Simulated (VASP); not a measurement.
# Pb2O4 in VASP: single point with PBE+D3(BJ)

Aim: the single point of Pb2O4 with PBE+D3(BJ).

Everything below comes from runs of VASP 6.6.1. Logs are shortened: lines on timing, memory, paths and dates and some standing lists are left out, and cuts for length are marked.

## (1) The cell of the first run

The cell holds a cluster in a box, 6 atoms: a = 5.686 Å, b = 5.686 Å, c = 46.160 Å, α = 90.00°, β = 90.00°, γ = 90.00°.

## (2) Single point, PBE+D3(BJ)

Input file INCAR:

```
PREC = Accurate ; ENCUT = 520
EDIFF = 1E-6 ; ISMEAR = 0
SIGMA = 0.1 ; LREAL = False
LASPH = True ; NELM = 120
ALGO = Normal ; ISIF = 2
LWAVE = False ; LCHARG = False
LDIPOL = True ; IDIPOL = 3
DIPOL = 0.5 0.5 0.282 ; GGA = PE
IVDW = 12 ; NBANDS = 35
GGA_COMPAT = False ; NELMDL = -8
```

Input file KPOINTS:

```
Automatic mesh
0
Gamma
  4 4 1
```

Input file POSCAR:

```
PbO2
1.0
    5.6858225589      0.0000000000      0.0000000000
    0.0000000000      5.6858225589      0.0000000000
    0.0000000000      0.0000000000     46.1601320800
Pb O
2 4
Direct
    0.0000000000      0.0000000000      0.2073147439
    0.0000000000      0.0000000000      0.3559418767
    0.0000000000      0.0000000000      0.2484056508
    0.0000000000      1.0000000000      0.1662336521
    0.0000000000      1.0000000000      0.3970229684
    0.0000000000      0.0000000000      0.3148509698
```

Potentials or basis: VASP PAW PBE potentials, release 64 (Pb_d, O).

On the command line:

```console
$ cat potpaw_PBE.64/Pb_d/POTCAR potpaw_PBE.64/O/POTCAR > POTCAR
$ mpirun -np 1 vasp_std > vasp.out
```

OUTCAR:

```text
PREC = Accurate
   ENCUT = 520
   EDIFF = 1E-6
   ISMEAR = 0
   LREAL = False
   LASPH = True
   NELM = 120
   ISIF = 2
   GGA = PE
   IVDW = 12
   NELMDL = -8
 IVDW          = 12

 ion  position               nearest neighbor table
   1  0.000  0.000  0.207-   4 1.90   3 1.90
   2  0.000  0.000  0.356-   5 1.90   6 1.90
   3  0.000  0.000  0.248-   1 1.90
   4  0.000  0.000  0.166-   1 1.90
   5  0.000  0.000  0.397-   2 1.90
   6  0.000  0.000  0.315-   2 1.90

  LATTYP: Found a simple tetragonal cell.
 ALAT       =     5.6858225589
 C/A-ratio  =     8.1184615949

  Lattice vectors:

 A1 = (   5.6858225589,   0.0000000000,   0.0000000000)
 A2 = (   0.0000000000,   5.6858225589,   0.0000000000)
 A3 = (   0.0000000000,   0.0000000000,  46.1601320800)

Analysis of symmetry for initial positions (statically):
=====================================================================
 Subroutine PRICEL returns:
 Original cell was already a primitive cell.

 Routine SETGRP: Setting up the symmetry group for a
 simple tetragonal supercell.

 Subroutine GETGRP returns: Found 16 space group operations
 (whereof  8 operations were pure point group operations)
 out of a pool of 16 trial point group operations.

The static configuration has the point symmetry C_4v.
 The point group associated with its full space group is D_4h.

Analysis of symmetry for dynamics (positions and initial velocities):
=====================================================================
 Subroutine PRICEL returns:
 Original cell was already a primitive cell.

 Routine SETGRP: Setting up the symmetry group for a
 simple tetragonal supercell.

 Subroutine GETGRP returns: Found 16 space group operations
 (whereof  8 operations were pure point group operations)
 out of a pool of 16 trial point group operations.

The dynamic configuration has the point symmetry C_4v.
 The point group associated with its full space group is D_4h.

 Subroutine INISYM returns: Found 16 space group operations
 (whereof  8 operations are pure point group operations),
 and found     1 'primitive' translations

----------------------------------------------------------------------------------------

                                     Primitive cell

  volume of cell :    1492.2914

  direct lattice vectors                    reciprocal lattice vectors
     5.685822559  0.000000000  0.000000000     0.175876048  0.000000000  0.000000000
     0.000000000  5.685822559  0.000000000     0.000000000  0.175876048  0.000000000
     0.000000000  0.000000000 46.160132080     0.000000000  0.000000000  0.021663716

  length of vectors
     5.685822559  5.685822559 46.160132080     0.175876048  0.175876048  0.021663716

  position of ions in fractional coordinates (direct lattice)
     0.000000000  0.000000000  0.207314744
     0.000000000  0.000000000  0.355941877
     0.000000000  0.000000000  0.248405651
     0.000000000  0.000000000  0.166233652
     0.000000000  0.000000000  0.397022968
     0.000000000  0.000000000  0.314850970

  ion indices of the primitive-cell ions
   primitive index   ion index
                 1           1
                 2           2
                 3           3
                 4           4
                 5           5
                 6           6

----------------------------------------------------------------------------------------

 KPOINTS: Automatic mesh

Automatic generation of k-mesh.
 Grid dimensions read from file:
 generate k-points for:    4    4    1

 Generating k-lattice:

  Cartesian coordinates                     Fractional coordinates (reciprocal lattice)
     0.043969012  0.000000000  0.000000000     0.250000000  0.000000000  0.000000000
     0.000000000  0.043969012  0.000000000     0.000000000  0.250000000  0.000000000
     0.000000000  0.000000000  0.021663716     0.000000000  0.000000000  1.000000000

  Length of vectors
     0.043969012  0.043969012  0.021663716

  Shift w.r.t. Gamma in fractional coordinates (k-lattice)
     0.000000000  0.000000000  0.000000000

 Subroutine IBZKPT returns following result:
 ===========================================

 Found      6 irreducible k-points:

 Following reciprocal coordinates:
            Coordinates               Weight
  0.000000  0.000000  0.000000      1.000000
  0.250000  0.000000  0.000000      4.000000
  0.500000  0.000000  0.000000      2.000000
  0.250000  0.250000  0.000000      4.000000
  0.500000  0.250000  0.000000      4.000000
  0.500000  0.500000  0.000000      1.000000
   k-points           NKPTS =      6   k-points in BZ     NKDIM =      6   number of bands    NBANDS=     35
   number of dos      NEDOS =    301   number of ions     NIONS =      6
   total plane-waves  NPLWV = 617400
   dimension x,y,z NGX =    42 NGY =   42 NGZ =  350
   dimension x,y,z NGXF=    84 NGYF=   84 NGZF=  700
   ions per type =               2   4
   NGX,Y,Z   is equivalent  to a cutoff of  12.28, 12.28, 12.61 a.u.
   NGXF,Y,Z  is equivalent  to a cutoff of  24.56, 24.56, 25.21 a.u.
 SYSTEM =  unknown system
   PREC   = accura    normal or accurate (medium, high low for compatibility)
   ISTART =      0    job   : 0-new  1-cont  2-samecut
   ICHARG =      2    charge: 1-file 2-atom 10-const
   ISPIN  =      1    spin polarized calculation?
   LNONCOLLINEAR =      F non collinear calculations
   LSORBIT =      F    spin-orbit coupling
   LASPH  =      T    aspherical Exc in radial PAW
   ENCUT  =  520.0 eV  38.22 Ry    6.18 a.u.  10.57 10.57 85.83*2*pi/ulx,y,z
   NELM   =    120;   NELMIN=  2; NELMDL= -8     # of ELM steps
   EDIFF  = 0.1E-05   stopping-criterion for ELM
   LREAL  =      F    real-space projection
   EDIFFG = 0.1E-04   stopping-criterion for IOM
   NSW    =      0    number of steps for IOM
   IBRION =     -1    ionic relax: 0-MD 1-quasi-New 2-CG
   NFREE  =      0    steps in history (QN), initial steepest desc. (CG)
   ISIF   =      2    stress and relaxation
   ISYM   =      2    0-nonsym 1-usesym 2-fastsym
   POTIM  = 0.5000    time-step for ionic-motion
   TEBEG  =    0.0;   TEEND  =   0.0 temperature during run
   PSTRESS=    0.0 pullay stress
   NELECT =      52.0000    total number of electrons
   NUPDOWN=      -1.0000    fix difference up-down
   EMIN   =  10.00;   EMAX   =-10.00  energy-range for DOS
   EFERMI =   0.00;   METHOD = LEGACY
   ISMEAR =     0;   SIGMA  =   0.10  broadening in eV -4-tet -1-fermi 0-gaus
   EFERMI_NEDOS =   21; number of points for ismear=-14 and -15
   IALGO  =     38    algorithm
   IMIX   =      4    mixing-type and parameters
     AMIX     =   0.40;   BMIX     =  1.00
     AMIX_MAG =   1.60;   BMIX_MAG =  1.00
  volume/ion in A,a.u.               =     248.72      1678.41
  Fermi-wavevector in a.u.,A,eV,Ry     =   0.534718  1.010470  3.890222  0.285923
  Thomas-Fermi vector in A             =   1.559252
   LORBIT       =      0    0 simple, 1 ext, 2 COOP (PROOUT), +10 PAW based schemes
   GGA     = PE    functional components
   LHFCALC =     F    Hartree Fock is set to
   AEXX    =    0.0000 exact exchange contribution
   IVDW    =    12    specifies the selected vdW correction
   LEPSILON=     F    determine dielectric tensor
   LRPA    =     F    only Hartree local field effects (RPA)
 non-spin polarized calculation
 Gauss-broadening in eV      SIGMA  =   0.10
  energy-cutoff  :      520.00
  volume of cell :     1492.29
 maximum number of plane-waves:     40281
   NGX = 21   NGY = 21   NGZ =171

 dipolmoment           0.000000      0.000000     -0.000005 electrons x Angstroem

 number of electron      51.9999981 magnetization

 dipolmoment           0.000000      0.000000      0.000001 electrons x Angstroem

 Free energy of the ion-electron system (eV)
  ---------------------------------------------------
  ext. energy  EPLUGINS =         0.00000000
  ---------------------------------------------------
  free energy    TOTEN  =       -24.63944051 eV

  energy without entropy =      -24.63944051  energy(sigma->0) =      -24.63944051

 E-fermi :  -6.3583     XC(G=0):  -1.2568

 val. band max:       -6.8660171051   @ k =   0.5000   0.0000   0.0000
 cond. band min:      -4.5880053071   @ k =   0.0000   0.0000   0.0000
 fundamental gap:      2.2780117981
 Fermi energy:        -6.3582777367

 k-point     1 :       0.0000    0.0000    0.0000
  band No.  band energies     occupation
      1     -25.6512      2.00000
      2     -25.6447      2.00000
      3     -23.0012      2.00000
      4     -23.0012      2.00000
      5     -22.9997      2.00000
      6     -22.9997      2.00000
[... 27 lines left out ...]
     34      -0.6698      0.00000
     35      -0.6041      0.00000

 k-point     2 :       0.2500    0.0000    0.0000
  band No.  band energies     occupation
      1     -25.6512      2.00000
      2     -25.6447      2.00000
      3     -23.0009      2.00000
      4     -23.0009      2.00000
      5     -22.9998      2.00000
      6     -22.9998      2.00000
[... 27 lines left out ...]
     34      -0.2109      0.00000
     35      -0.1890      0.00000

 k-point     3 :       0.5000    0.0000    0.0000
  band No.  band energies     occupation
      1     -25.6511      2.00000
      2     -25.6447      2.00000
      3     -23.0006      2.00000
      4     -23.0006      2.00000
      5     -22.9998      2.00000
      6     -22.9998      2.00000
[... 27 lines left out ...]
     34       0.4379      0.00000
     35       0.4757      0.00000

 k-point     4 :       0.2500    0.2500    0.0000
  band No.  band energies     occupation
      1     -25.6511      2.00000
      2     -25.6447      2.00000
      3     -23.0006      2.00000
      4     -23.0006      2.00000
      5     -22.9998      2.00000
      6     -22.9998      2.00000
[... 27 lines left out ...]
     34       0.1697      0.00000
     35       0.2165      0.00000

 k-point     5 :       0.5000    0.2500    0.0000
  band No.  band energies     occupation
      1     -25.6511      2.00000
      2     -25.6447      2.00000
      3     -23.0003      2.00000
      4     -23.0003      2.00000
      5     -22.9999      2.00000
      6     -22.9999      2.00000
[... 27 lines left out ...]
     34       0.3504      0.00000
     35       0.7377      0.00000

 k-point     6 :       0.5000    0.5000    0.0000
  band No.  band energies     occupation
      1     -25.6511      2.00000
      2     -25.6446      2.00000
      3     -23.0000      2.00000
      4     -23.0000      2.00000
      5     -23.0000      2.00000
      6     -23.0000      2.00000
[... 27 lines left out ...]
     34      -0.1722      0.00000
     35       1.6973      0.00000

------------------------ aborting loop because EDIFF is reached ----------------------------------------

 vacuum level on the upper side and lower side of the slab       (xc-potential included)        -0.004        -0.004

 Edisp (eV)   -0.19251

 E8    (eV) :    -0.0778

  FORCE on cell =-STRESS in cart. coord.  units (eV):
  Direction    XX          YY          ZZ          XY          YZ          ZX
  --------------------------------------------------------------------------------------
  -------------------------------------------------------------------------------------
  Total       0.16527     0.16527     0.38850     0.00000    -0.00000     0.00000
  in kB       0.17744     0.17744     0.41711     0.00000    -0.00000     0.00000
  external pressure =        0.26 kB  Pullay stress =        0.00 kB

 VOLUME and BASIS-vectors are now :
 -----------------------------------------------------------------------------
  energy-cutoff  :      520.00
  volume of cell :     1492.29
      direct lattice vectors                 reciprocal lattice vectors
     5.685822559  0.000000000  0.000000000     0.175876048  0.000000000  0.000000000
     0.000000000  5.685822559  0.000000000     0.000000000  0.175876048  0.000000000
     0.000000000  0.000000000 46.160132080     0.000000000  0.000000000  0.021663716

 POSITION                                       TOTAL-FORCE (eV/Angst)
 -----------------------------------------------------------------------------------
      0.00000      0.00000      9.56968         0.000000     -0.000000     -0.002640
      0.00000      0.00000     16.43032         0.000000      0.000000      0.002640
      0.00000      0.00000     11.46644         0.000000     -0.000000      0.072796
      0.00000      0.00000      7.67337         0.000000     -0.000000     -0.067313
      0.00000      0.00000     18.32663         0.000000     -0.000000      0.067313
      0.00000      0.00000     14.53356        -0.000000     -0.000000     -0.072796
 -----------------------------------------------------------------------------------
    total drift:                               -0.000000      0.000000     -0.000080

  FREE ENERGIE OF THE ION-ELECTRON SYSTEM (eV)
  ---------------------------------------------------
  free  energy   TOTEN  =       -24.8319487020 eV

  energy  without entropy=      -24.8319487020  energy(sigma->0) =      -24.83194870

 vacuum level on the upper side and lower side of the slab         0.966         0.966
```

Run time: 14 min. Hardware: 1 thread of Oxide Virtual Turin-like, shared host; peak memory 1.2 GiB.

What came out:

| Quantity | Value |
| --- | --- |
| Free energy | -24.8319 eV |
| Largest force | 0.073 eV/Å |
| Gap between the frontier levels | 2.28 eV |
| Dispersion energy per atom | -0.032 eV |

Forces in eV/Å, atoms in the order of the input:
```
Pb   0.000  0.000 -0.003
Pb   0.000  0.000  0.003
O    0.000  0.000  0.073
O    0.000  0.000 -0.067
O    0.000  0.000  0.067
O    0.000  0.000 -0.073
```

Caveat: spin-orbit coupling is left out, which moves the levels of the heavy elements.
